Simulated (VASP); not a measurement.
# Ba3SbS2 (P4/mmm) in VASP: a series of runs, part 2 of 2

VASP 6.6.1. Earlier steps stand in the parts before.

## 4. Relaxation of cell and atoms, PBE

INCAR reads:

```
SYSTEM = Ba3SbS2
  PREC = Accurate
  ENCUT = 600
  EDIFF = 1E-7
  ISMEAR = 0
  SIGMA = 0.1
  LREAL = .FALSE.
  LASPH = .TRUE.
  NELM = 80
  ALGO = Normal
  ISIF = 3
  LWAVE = .FALSE.
  LCHARG = .FALSE.
  GGA = PE
  IBRION = 2
  NSW = 90
  EDIFFG = -0.04
```

KPOINTS reads:

```
regular mesh
0
G
  4 4 2
  0 0 0
```

POSCAR reads:

```
Ba3SbS2
1.0
    3.9780648200      0.0000000000      0.0000000000
    0.0000000000      3.9780648200      0.0000000000
    0.0000000000      0.0000000000     14.8031731200
Ba Sb S
3 1 2
Direct
    0.0000000000      0.0000000000      0.6647679800
    0.0000000000      0.0000000000      0.3352320200
    0.5000000000      0.5000000000      0.5000000000
    0.0000000000      0.0000000000      0.0000000000
    0.5000000000      0.5000000000      0.8681410000
    0.5000000000      0.5000000000      0.1318590000
```

Potentials or basis: VASP PAW PBE potentials, release 64 (Ba_sv, Sb, S).

Run with:

```bash
$ cat potpaw_PBE.64/Ba_sv/POTCAR potpaw_PBE.64/Sb/POTCAR potpaw_PBE.64/S/POTCAR > POTCAR
$ mpirun -np 1 vasp_std > vasp.out
```

OUTCAR:

```text
SYSTEM = Ba3SbS2
   PREC = Accurate
   ENCUT = 600
   EDIFF = 1E-7
   ISMEAR = 0
   LREAL = .FALSE.
   LASPH = .TRUE.
   NELM = 80
   ISIF = 3
   GGA = PE
   IBRION = 2
   NSW = 90
   EDIFFG = -0.04

 ion  position               nearest neighbor table
   1  0.000  0.000  0.665-   3 3.72   3 3.72   3 3.72   3 3.72
   2  0.000  0.000  0.335-   3 3.72   3 3.72   3 3.72   3 3.72
   3  0.500  0.500  0.500-   1 3.72   2 3.72   1 3.72   2 3.72   1 3.72   2 3.72   1 3.72   2 3.72

   4  0.000  0.000  0.000-
   5  0.500  0.500  0.868-
   6  0.500  0.500  0.132-

  LATTYP: Found a simple tetragonal cell.
 ALAT       =     3.9780648200
[... 186 lines left out ...]
  -------------------------------------------------------------------------------------
  Total       -1.7937742     -1.7937742     -6.2120157      0.0000000      0.0000000     -0.0000000
  in kB      -12.2681708    -12.2681708    -42.4858780      0.0000000      0.0000000     -0.0000000
  external PRESSURE =     -22.3407399 kB  Pullay stress =       0.0000000 kB
[... 862 lines left out ...]
     27       1.2631      0.00000
     28       2.3929      0.00000

[... ionic steps 4 to 55 ...]

--------------------------------------- Ionic step       56  -------------------------------------------

 number of electron      47.0000004 magnetization

------------------------ aborting loop because EDIFF is reached ----------------------------------------
[... 75 lines left out ...]
--------------------------------------- Ionic step       58  -------------------------------------------

 number of electron      47.0000003 magnetization

 Free energy of the ion-electron system (eV)
  ---------------------------------------------------
  ext. energy  EPLUGINS =         0.00000000
  ---------------------------------------------------
  free energy    TOTEN  =       -24.81803276 eV

  energy without entropy =      -24.79196985  energy(sigma->0) =      -24.80500131

 E-fermi :   1.8113     XC(G=0):  -7.6242

 val. band max:        1.7093297550   @ k =   0.5000   0.5000   0.0000
 cond. band min:       1.8304704946   @ k =   0.2500   0.2500   0.5000
 fundamental gap:      0.1211407396
 Fermi energy:         1.8113099024
[... 403 lines left out ...]
  FREE ENERGIE OF THE ION-ELECTRON SYSTEM (eV)
  ---------------------------------------------------
  free  energy   TOTEN  =       -24.8180327617 eV

  energy  without entropy=      -24.7919698501  energy(sigma->0) =      -24.80500131

 reached required accuracy - stopping structural energy minimisation
```

It took 84 min on 1 thread of Oxide Virtual Turin-like, shared host; peak memory 0.39 GiB.

What came out:

- Free energy: -24.8180 eV
- Relaxed volume: 44.45 Å³/atom
- Relaxed cell: a = 4.232 Å, b = 4.232 Å, c = 14.894 Å, α = 90.00°, β = 90.00°, γ = 90.00°
- Space group after relaxing (to 0.1 Å): P4/mmm (No. 123)
- Energy gained by relaxing: 1502.7 meV/atom
- Ionic steps: 58
- Pressure after relaxing: 0.0 GPa
- Largest force after relaxing: 0.036 eV/Å
- Band gap on the k mesh: zero (an odd number of electrons rules out a gap without spin polarisation)

Forces on the atoms (eV/Å):
```
Ba   0.000  0.000 -0.036
Ba   0.000  0.000  0.036
Ba   0.000  0.000  0.000
Sb   0.000  0.000  0.000
S    0.000  0.000  0.001
S    0.000  0.000 -0.001
```

Stress tensor (GPa, compression positive):
```
-0.06  0.00  0.00
 0.00 -0.06  0.00
 0.00  0.00  0.03
```

The path:
| step | energy change (eV) | largest force (eV/Å) | pressure (GPa) | volume (Å³) |
| --- | --- | --- | --- | --- |
| 1 | 0.0000 | 2.3172 | -2.23 | 234.26 |
| 3 | -1.9010 | 2.1288 | 5.01 | 166.45 |
| 5 | -3.0072 | 1.2016 | 9.39 | 169.64 |
| 7 | -4.2664 | 1.6826 | 3.24 | 215.78 |
| 9 | -4.9402 | 0.7108 | 0.33 | 235.36 |
| 11 | -5.1881 | 0.6068 | -0.72 | 238.87 |
| 13 | -5.2773 | 0.3276 | 0.65 | 228.59 |
| 15 | -5.3427 | 0.2532 | 0.16 | 239.22 |
| 17 | -5.3737 | 0.3358 | -0.17 | 257.76 |
| 19 | -5.5417 | 0.3166 | -0.16 | 277.98 |
| 21 | -5.4995 | 1.0372 | -1.77 | 368.96 |
| 23 | -5.8400 | 0.5667 | -0.88 | 328.12 |
| 25 | -5.9759 | 0.6267 | -0.98 | 340.87 |
| 27 | -5.9921 | 0.7809 | -1.07 | 344.44 |
| 29 | -6.5273 | 0.7975 | -0.55 | 324.90 |
| 31 | -6.5511 | 0.8386 | -0.55 | 320.48 |
| 33 | -6.7059 | 0.7508 | 1.12 | 294.70 |
| 35 | -6.8571 | 0.8718 | 1.05 | 291.83 |
| 37 | -7.5740 | 1.2522 | 0.56 | 276.87 |
| 39 | -7.9556 | 1.2745 | 0.58 | 263.40 |
| 41 | -8.2183 | 1.0524 | -0.16 | 268.66 |
| 43 | -8.5543 | 0.5888 | -0.36 | 275.48 |
| 45 | -8.7997 | 0.6660 | 0.15 | 272.42 |
| 47 | -8.9107 | 0.4439 | -0.26 | 274.77 |
| 49 | -8.9719 | 0.2792 | 0.03 | 267.84 |
| 51 | -9.0074 | 0.1386 | -0.12 | 266.49 |
| 53 | -9.0123 | 0.0967 | 0.10 | 264.58 |
| 55 | -9.0153 | 0.0502 | 0.04 | 265.46 |
| 57 | -9.0158 | 0.0417 | 0.00 | 266.13 |
| 58 | -9.0160 | 0.0362 | -0.03 | 266.70 |

Final structure:
```
Ba Sb S
1.0
     4.23164    0.00000    0.00000
     0.00000    4.23164    0.00000
     0.00000    0.00000   14.89389
Ba Sb S
3 1 2
Direct
  0.00000 0.00000 0.76783
  0.00000 0.00000 0.23217
  0.50000 0.50000 0.50000
  0.00000 0.00000 0.00000
  0.50000 0.50000 0.70061
  0.50000 0.50000 0.29939
```

Caveat: the k points lie up to 0.37 Å⁻¹ apart in the final cell, too coarse for converged energies and pressures of a metal; spin-orbit coupling is left out, which moves the levels of the heavy elements; an odd number of electrons without spin polarisation forces a metal; a magnetic or distorted state may lie lower.

## 5. Single point, PBE

This run uses another cell than the first one, of 43.61 Å³/atom.

INCAR reads:

```
SYSTEM = Ba3SbS2
  PREC = Accurate
  ENCUT = 520
  EDIFF = 1E-6
  ISMEAR = 0
  SIGMA = 0.1
  LREAL = .FALSE.
  LASPH = .TRUE.
  NELM = 100
  ALGO = Normal
  ISIF = 2
  LWAVE = .FALSE.
  LCHARG = .FALSE.
  GGA = PE
  NBANDS = 32
```

KPOINTS reads:

```
regular mesh
0
G
  10 10 4
  0 0 0
```

POSCAR reads:

```
Ba3SbS2
1.0
    4.1981818633      0.0000000000      0.0000000000
    0.0000000000      4.1981818633      0.0000000000
    0.0000000000      0.0000000000     14.8448732906
Ba Sb S
3 1 2
Direct
    0.0000000000      0.0000000000      0.7659611001
    0.0000000000      0.0000000000      0.2340388999
    0.5000000000      0.5000000000      0.5000000000
    0.0000000000      0.0000000000      0.0000000000
    0.5000000000      0.5000000000      0.7001456279
    0.5000000000      0.5000000000      0.2998543721
```

Run with:

```bash
$ cat potpaw_PBE.64/Ba_sv/POTCAR potpaw_PBE.64/Sb/POTCAR potpaw_PBE.64/S/POTCAR > POTCAR
$ mpirun -np 1 vasp_std > vasp.out
```

It took 9.9 min on 1 thread of Oxide Virtual Turin-like, shared host; peak memory 0.63 GiB.

It converged, with:

- Free energy: -24.9587 eV
- Pressure: 0.4 GPa
- Largest force: 0.052 eV/Å
- Band gap on the k mesh: zero (an odd number of electrons rules out a gap without spin polarisation)

Forces on the atoms (eV/Å):
```
Ba   0.000  0.000  0.034
Ba   0.000  0.000 -0.034
Ba   0.000  0.000  0.000
Sb   0.000  0.000  0.000
S    0.000  0.000  0.052
S    0.000  0.000 -0.052
```

Stress tensor (GPa, compression positive):
```
0.32 0.00 0.00
0.00 0.32 0.00
0.00 0.00 0.58
```

Levels at points of the mesh, in eV from the Fermi level:
```tsv
k point	band 21	band 22	band 23	band 24	band 25	band 26
(0.00, 0.00, 0.00)	-1.55	-1.25	-1.21	0.52	1.25	1.29
(0.50, 0.00, 0.00)	-1.72	-1.52	-0.57	0.36	0.97	1.22
(0.50, 0.50, 0.00)	-1.91	-0.91	-0.91	-0.39	-0.15	2.29
(0.00, 0.00, 0.50)	-1.55	-1.44	-0.98	0.52	1.24	1.29
(0.50, 0.00, 0.50)	-1.87	-1.36	-0.57	0.35	0.92	1.30
(0.50, 0.50, 0.50)	-1.91	-0.92	-0.92	-0.51	0.01	2.30
```

Caveat: spin-orbit coupling is left out, which moves the levels of the heavy elements; an odd number of electrons without spin polarisation forces a metal; a magnetic or distorted state may lie lower.

## 6. Overview

| task | cell | k mesh | cutoff (eV) | gap on the mesh (eV) | pressure (GPa) | largest force (eV/Å) |
| --- | --- | --- | --- | --- | --- | --- |
| single point | a = 3.978, b = 3.978, c = 14.803 Å, 6 atoms, atomic positions A | 4 × 4 × 2 | 520 | none | -2.2 | 2.32 |
| single point | a = 4.207, b = 4.207, c = 14.830 Å, 6 atoms, atomic positions B | 4 × 4 × 2 | 520 | none | 0.4 | 0.07 |
| relaxation of cell and atoms | relaxed from a = 3.978, b = 3.978, c = 14.803 Å, 6 atoms, atomic positions A | 4 × 4 × 2 | 600 | none | 0.0 | 0.04 |
| single point | a = 4.198, b = 4.198, c = 14.845 Å, 6 atoms, atomic positions C | 10 × 10 × 4 | 520 | none | 0.4 | 0.05 |

Alike in all rows: level PBE; potentials or basis VASP PAW PBE potentials, release 64 (Ba_sv, Sb, S); no spin polarisation; smearing gaussian 0.1 eV.

Caveats: some runs use coarse meshes; spin-orbit coupling is left out, which moves the levels of the heavy elements; an odd number of electrons without spin polarisation forces a metal; a magnetic or distorted state may lie lower.

Absolute energies hang on the potentials; compare differences alone.

The gap in the log of VASP goes by the Fermi energy; the results here count the filled bands.